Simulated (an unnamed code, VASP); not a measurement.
Co: VASP beside the unnamed code

The input INCAR:

```
PREC     = Accurate       # precision mode
ENCUT    = 600            # plane-wave cutoff, eV
EDIFF    = 1E-7           # SCF threshold, eV
ISMEAR   = 1              # smearing method
SIGMA    = 0.1            # smearing width, eV
LREAL    = F              # projectors in reciprocal space
LASPH    = T              # aspherical terms in the spheres
NELM     = 150            # most SCF steps
ALGO     = Normal         # electronic algorithm
ISIF     = 3              # what is computed and relaxed
LWAVE    = F              # write WAVECAR
LCHARG   = F              # write CHGCAR
ISPIN    = 2              # spin polarisation
MAGMOM   = 1.7 1.7        # initial moments
LORBIT   = 11             # projections on sites
LMAXMIX  = 4              # l up to which the mixer works
GGA      = CA             # functional
IBRION   = 2              # ionic algorithm
NSW      = 80             # ionic steps
EDIFFG   = -0.01          # ionic threshold
```

Contents of KPOINTS:

```
Automatic mesh
0
Gamma
  21 21 12
```

Contents of POSCAR:

```
Co
1.0
    2.5074000000      0.0000000000      0.0000000000
   -1.2537000000      2.1714720974      0.0000000000
    0.0000000000      0.0000000000      4.0699000000
Co
2
Direct
    0.3333333333      0.6666666667      0.2500000000
    0.6666666667      0.3333333333      0.7500000000
```

Input for the unnamed code:

```yaml
crystal:
  lattice:
    - [2.5074, 0.0, 0.0]
    - [-1.2537, 2.1714720974, 0.0]
    - [0.0, 0.0, 4.0699]
  atoms:
    - { symbol: Co, position: [0.3333333333, 0.6666666667, 0.25], spin: 1.7 }
    - { symbol: Co, position: [0.6666666667, 0.3333333333, 0.75], spin: 1.7 }
magnetization:
  spin_polarized: true
scf:
  occupations: { method: methfessel_paxton, width: 0.1 }
output:
  forces: true
  stress: true
  eigenvalues: true
  populations: true
  write_density: true
  write_potential: true
  elf: true
  volumetric_format: npy
kpoints:
  mp_grid: { grid: [21, 21, 12] }
hamiltonian:
  xc: lda
relax:
  f_tol: 0.01
  adjacent_minimum: "off"
  cell: { stress_tol: 0.05 }
```

Alike in both runs: task relaxation of cell and atoms; functional LDA; k mesh 21 × 21 × 12; occupations methfessel-paxton of order 1, width 0.1 eV; collinear spin.

```csv
,VASP,unnamed code
version,VASP 6.6.1,unnamed code
potentials or method,"VASP PAW LDA potentials, release 64 (Co)","scalar-relativistic, plane waves, PAW"
plane-wave cutoff (eV),600,420
valence electrons in the cell,18,34
```

```csv
,VASP,unnamed code,unnamed code less VASP
"gap on the k mesh at the Fermi level, each at its own relaxed structure (eV)",none,none,-
net moment per atom (μB),1.50,1.52,+0.023
size of the moment on the site where the two differ most (μB),1.49,1.57,+0.076
relaxed volume (Å³/atom),9.97,10.01,+0.042
relaxed length of the cell vector where the two differ most in proportion (Å),3.910,3.918,+0.0079
```

LDA's correlation is that of Perdew and Zunger in VASP and of Perdew and Wang (1992) in the unnamed code. Site moments also hang on the region over which each program counts them. A gap of «none» marks a metal or a gap that the smearing closes. VASP's potentials hold 18 valence electrons a cell and the unnamed code's 34, so a difference there can come from the potentials and not from the codes.

How long it took:

|  | VASP | unnamed code |
| --- | --- | --- |
| wall time | not given | 179 s |
| run on | 1 core | 1 thread |
| processor | virtual AMD Turin | Arm Neoverse V1 |
| launch command | `mpirun -np 1 vasp_std > vasp.out` | `dft run input.yaml --threads 1 --pin off --max-ram 3072MiB --backend cpu --events-out ev --progress --plain --runs-dir out` |

Each time is that of a single run on a host shared with other jobs, which can slow it. The unnamed code's time covers its whole relaxation, of 8 steps. The unnamed code was a development build.
